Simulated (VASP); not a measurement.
**NdAgO4: relaxation of cell and atoms with PBE**

Crystal: NdAgO4.

```
CELL_PARAMETERS angstrom
0.00000 3.42439 3.42439
3.42439 0.00000 3.42439
3.42439 3.42439 0.00000
ATOMIC_POSITIONS crystal
Nd 0.25000 0.25000 0.25000
Ag 0.00000 0.00000 0.00000
O 0.12392 0.62536 0.62536
O 0.62536 0.12392 0.62536
O 0.62536 0.62536 0.12392
O 0.62536 0.62536 0.62536
```

The cell was built from a structure type or drawn by symmetry, and may not be a known phase.

- Program: VASP 6.6.1
- Task: relaxation of cell and atoms
- Functional: PBE
- Potentials or basis: VASP PAW PBE potentials, release 64 (Nd_3, Ag, O), 4f in core
- Cutoff: 600 eV
- k mesh: 4 × 4 × 4
- Occupations: gaussian, width 0.1 eV
- Spin: no spin polarisation
- Dipole correction: no
- Mended: yes
- Further INCAR settings: ALGO = Normal; EDIFF = 1e-07; IBRION = 2; EDIFFG = -0.04; NSW = 90; ISIF = 3

```yaml
Relaxed_volume: 11.91 Å³/atom
Relaxed_cell: a = 4.658 Å, b = 4.658 Å, c = 4.658 Å, α = 60.00°, β = 60.00°, γ = 60.00°
Space_group_after_relaxing_to_0.1_Å: F-43m (No. 216)
Energy_gained_by_relaxing: 62.2 meV/atom
Ionic_steps: 5
Pressure_after_relaxing: -0.2 GPa
Largest_force_after_relaxing: 0.028 eV/Å
Band_gap_on_the_k_mesh: zero (bands 23 and 24 overlap by 0.23 eV)
```

Forces in eV/Å, atoms in the order of the input:
```
Nd   0.000  0.000  0.000
Ag   0.000  0.000  0.000
O   -0.016  0.016  0.016
O    0.016 -0.016  0.016
O    0.016  0.016 -0.016
O   -0.016 -0.016 -0.016
```

Step by step:
| step | energy change (eV) | largest force (eV/Å) | pressure (GPa) | volume (Å³) |
| --- | --- | --- | --- | --- |
| 1 | 0.0000 | 0.2999 | -11.43 | 80.31 |
| 2 | -0.3584 | 0.0482 | 3.03 | 69.72 |
| 3 | -0.3723 | 0.1005 | 0.13 | 71.22 |
| 4 | -0.3721 | 0.1061 | -0.19 | 71.40 |
| 5 | -0.3733 | 0.0284 | -0.23 | 71.44 |

Final structure:
```
Nd Ag O
1.0
     0.00000    3.29336    3.29336
     3.29336    0.00000    3.29336
     3.29336    3.29336    0.00000
Nd Ag O
1 1 4
Direct
  0.25000 0.25000 0.25000
  0.00000 0.00000 0.00000
  0.12817 0.62394 0.62394
  0.62394 0.12817 0.62394
  0.62394 0.62394 0.12817
  0.62394 0.62394 0.62394
```

Levels at points of the mesh, in eV from the Fermi level:
```
           k point  band 20  band 21  band 22  band 23  band 24  band 25  band 26  band 27
(0.00, 0.00, 0.00)    -0.13    -0.13    -0.13     0.31     0.69     0.69     0.69     4.35
(0.50, 0.00, 0.00)    -1.81    -1.55    -1.55    -0.09     0.61     0.61     1.17     4.53
(0.50, 0.50, 0.00)    -2.45    -1.87    -1.87    -1.21     0.47     0.47     2.30     3.87
```

It took 2.1 min on 1 thread of AMD EPYC 7R43 64-Core Processor (Zen 3), with other jobs on the host, peak memory 0.23 GiB.

Caveat: the k points lie up to 0.41 Å⁻¹ apart in the final cell; spin-orbit coupling is left out, which moves the levels of the heavy elements; the 4f electrons are frozen in the core, so they carry no moment and show no levels; the run has no spin polarisation. Spin polarisation is off, so any magnetic state and its effect on volume and gap are missing.
